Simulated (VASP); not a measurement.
Input of a VASP 6.6.1 run:

File INCAR:

```
SYSTEM = LiSi54
ALGO     = Normal         ! electronic algorithm
EDIFF    = 1E-6           ! SCF threshold, eV
ENCUT    = 520            ! plane-wave cutoff, eV
GGA      = PE             ! functional
ISIF     = 2              ! what is computed and relaxed
ISMEAR   = 0              ! smearing method
LASPH    = .TRUE.         ! aspherical terms in the spheres
LCHARG   = .TRUE.         ! write CHGCAR
LELF     = .TRUE.         ! ELF
LREAL    = Auto         
LUSENCCL = .FALSE.      
LVHAR    = .TRUE.       
LWAVE    = .FALSE.        ! write WAVECAR
NBANDS   = 142            ! bands
NELECT   = 218.0        
NELM     = 100            ! most SCF steps
PREC     = Accurate       ! precision mode
SIGMA    = 0.02           ! smearing width, eV
```

KPOINTS

```
k-points
0
G
  2 2 2
  0 0 0
```

POSCAR

```
LiSi54
1.0
   -8.2051406323      0.0000000000      8.2051406323
   -8.2051406323     -8.2051406323      0.0000000000
    0.0000000000     -8.2051406323      8.2051406323
Si Li
54 1
Direct
    0.2501666445      0.9173411934      0.2501706664
    0.2501513493      0.5822881306      0.2501659742
    0.2500178354      0.2500065010      0.2499538511
    0.2501704836      0.9173458856      0.5822586369
    0.2503708458      0.5832091386      0.5831802542
    0.2501593930      0.2501647555      0.5822659494
    0.2579526171      0.9139997516      0.9139964610
    0.2501498868      0.5822845962      0.9173495419
    0.2501539086      0.2501600024      0.9173605106
    0.5823032431      0.9173404013      0.2501543961
    0.5831854949      0.5831800105      0.2504227645
    0.5822905071      0.2501522633      0.2501640852
    0.5822074495      0.9176906695      0.5822966618
    0.5831914667      0.5831861042      0.5831590480
    0.5832080417      0.2503836427      0.5831745261
    0.5821919714      0.9176984695      0.9177867068
    0.5821676573      0.5821947135      0.9178051709
    0.5822853884      0.2501529946      0.9173472872
    0.9139732439      0.9139738532      0.2580385998
    0.9173396700      0.5822998306      0.2501561024
    0.9173389997      0.2501694477      0.2501701789
    0.9176346680      0.9176598961      0.5823335290
    0.9176578242      0.5822398072      0.5823042790
    0.9173428997      0.2501744445      0.5822574791
    0.9139746454      0.9139761079      0.9139629454
    0.9176657461      0.5822244510      0.9177803084
    0.9139878079      0.2579841827      0.9139865891
    0.1667894021      0.1667954958      0.1668251114
    0.1677882881      0.8321662974      0.1678491036
    0.1667800787      0.4995657215      0.1668056724
    0.1667971411      0.1668038442      0.4995229434
    0.1671570984      0.8327592184      0.5000112349
    0.1671750140      0.5000247630      0.5000041662
    0.1678041927      0.1678224739      0.8321572178
    0.1677954177      0.8321667240      0.8321378397
    0.1671805593      0.5000188521      0.8327406325
    0.4995730340      0.1667820286      0.1668006755
    0.4999786334      0.8327207669      0.1673031654
    0.4999636428      0.4999607178      0.1673163278
    0.5000126974      0.1672069452      0.4999916130
    0.4999935630      0.8327293591      0.4999539537
    0.4999727224      0.4999808881      0.4999999005
    0.5000064208      0.1672122467      0.8327336856
    0.5056521498      0.8313711252      0.8314758157
    0.4999726615      0.4999716865      0.8327129669
    0.8321691615      0.1677956615      0.1678413645
    0.8321769006      0.8321708068      0.1678063255
    0.8327245450      0.4999774146      0.1672984122
    0.8327554403      0.1671826921      0.5000001443
    0.8313596080      0.8313916611      0.5057260669
    0.8327331981      0.4999935021      0.4999557209
    0.8321673943      0.1678054724      0.8321336350
    0.8313500409      0.8313825814      0.8314914157
    0.8313388893      0.5056806076      0.8314780704
   -0.0000976827     -0.0000434484      0.0000489327
```

Potentials or basis: VASP PAW PBE potentials, release 64 (Si, Li_sv).

Launch:

```sh
$ cat potpaw_PBE.64/Si/POTCAR potpaw_PBE.64/Li_sv/POTCAR > POTCAR
$ mpirun -np 1 vasp_std > vasp.out
```

(1) Predict the largest force.

## Answers

(1) 0.007 eV/Å.

Caveat: the cell carries a net charge on a neutralising background, which shifts energy and pressure.

Timing: the PBE single point behind this (55 atoms in its input) took 4.8 min on one NVIDIA H100 GPU, with one MPI rank of AMD EPYC 7R13 (Zen 3). The host and GPU were shared, so the time is rough.
